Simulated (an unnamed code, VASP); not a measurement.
# WS2 in VASP and in the unnamed code

Contents of POSCAR:

```
WS2
1.0
    3.1699462934      0.0000000000      0.0000000000
   -1.5849731467      2.7452540187      0.0000000000
    0.0000000000      0.0000000000     11.9914277304
W S
2 4
Direct
    0.3333333333      0.6666666667      0.2500000000
    0.6666666667      0.3333333333      0.7500000000
    0.6666666667      0.3333333333      0.3798189439
    0.6666666667      0.3333333333      0.1201810561
    0.3333333333      0.6666666667      0.8798189439
    0.3333333333      0.6666666667      0.6201810561
```

File INCAR.step1:

```
SYSTEM = WS2
PREC = Accurate
ENCUT = 550
ISMEAR = -1
SIGMA = 0.02
LREAL = .False.
LASPH = .True.
NELM = 200
MAGMOM = 0 0 0 0 0 0 0 0 0 0 0 0 0 0 0 0 0 0
LSORBIT = .True.
GGA_COMPAT = .False.
LMAXMIX = 4
NBANDS = 68
GGA = PE
ALGO = Normal
EDIFF = 1E-5
LWAVE = .True.
LCHARG = .False.
KPAR = 4
```

File INCAR.step2:

```
SYSTEM = WS2
PREC = Accurate
ENCUT = 550
EDIFF = 1E-6
ISMEAR = -1
SIGMA = 0.02
LREAL = .False.
LASPH = .True.
NELM = 200
ALGO = Normal
ISIF = 2
LWAVE = .False.
LCHARG = .False.
MAGMOM = 0 0 0 0 0 0 0 0 0 0 0 0 0 0 0 0 0 0
LORBIT = 11
LSORBIT = .True.
GGA_COMPAT = .False.
LORBMOM = .True.
LMAXMIX = 4
METAGGA = R2SCAN
LMIXTAU = .True.
NBANDS = 68
ISTART = 1
KPAR = 4
```

Contents of KPOINTS:

```
regular mesh
0
Gamma
  12 12 2
  0 0 0
```

Input for the unnamed code:

```yaml
crystal:
  lattice:
    - [3.1699462934, 0.0, 0.0]
    - [-1.5849731467, 2.7452540187, 0.0]
    - [0.0, 0.0, 11.9914277304]
  atoms:
    - { symbol: W, position: [0.3333333333, 0.6666666667, 0.25] }
    - { symbol: W, position: [0.6666666667, 0.3333333333, 0.75] }
    - { symbol: S, position: [0.6666666667, 0.3333333333, 0.3798189439] }
    - { symbol: S, position: [0.6666666667, 0.3333333333, 0.1201810561] }
    - { symbol: S, position: [0.3333333333, 0.6666666667, 0.8798189439] }
    - { symbol: S, position: [0.3333333333, 0.6666666667, 0.6201810561] }
kpoints:
  mp_grid: { grid: [12, 12, 2] }
  band_path:
    path:
      - [0.0, 0.0, 0.0]
      - [0.5, 0.0, 0.0]
      - [0.3333333333, 0.3333333333, 0.0]
      - [0.0, 0.0, 0.5]
      - [0.5, 0.0, 0.5]
      - [0.3333333333, 0.3333333333, 0.5]
      - [0.174479, 0.174479, 0.0]
    npoints: 1
hamiltonian:
  xc: r2scan
scf:
  occupations: { method: fermi_dirac, width: 0.02 }
  n_extra_bands: 10
magnetization:
  noncollinear: true
  spin_orbit: true
output:
  forces: true
  stress: true
  eigenvalues: true
```

Change from the starting cell: uniaxial_z strain -4.0%.

Alike in both runs: task single point; functional r2SCAN; k mesh 12 × 12 × 2; occupations fermi-dirac, width 0.02 eV; non-collinear spin, spin-orbit coupling.

|  | VASP | unnamed code |
| --- | --- | --- |
| version | VASP 6.6.1 | unnamed code |
| potentials or method | VASP PAW PBE potentials, release 64 (W_sv, S) | plane waves, PAW |
| plane-wave cutoff (eV) | 550 | 500 |
| valence electrons in the cell | 52 | 52 |

|  | VASP | unnamed code | unnamed code less VASP |
| --- | --- | --- | --- |
| pressure (GPa) | 3.2 | 2.6 | -0.55 |
| traceless stress, the component that is largest in VASP (GPa) | 1.29 | 1.43 | +0.141 |
| rms of the force components (eV/Å) | 0.003 | 0.028 | +0.0246 |

VASP's potentials were made for PBE, not for r2SCAN. Atom by atom the forces differ by 0.025 eV/Å (rms over components).

Cost of the runs:

- unnamed code: 8.4 s of wall time on 1 NVIDIA H100 GPU, with 2 threads of an AMD EPYC 7R13 (Zen 3).

Each time is that of a single run on a host shared with other jobs, which can slow it. A time includes anything else that the run computed. The unnamed code was a development build. These times show the scale of the cost.
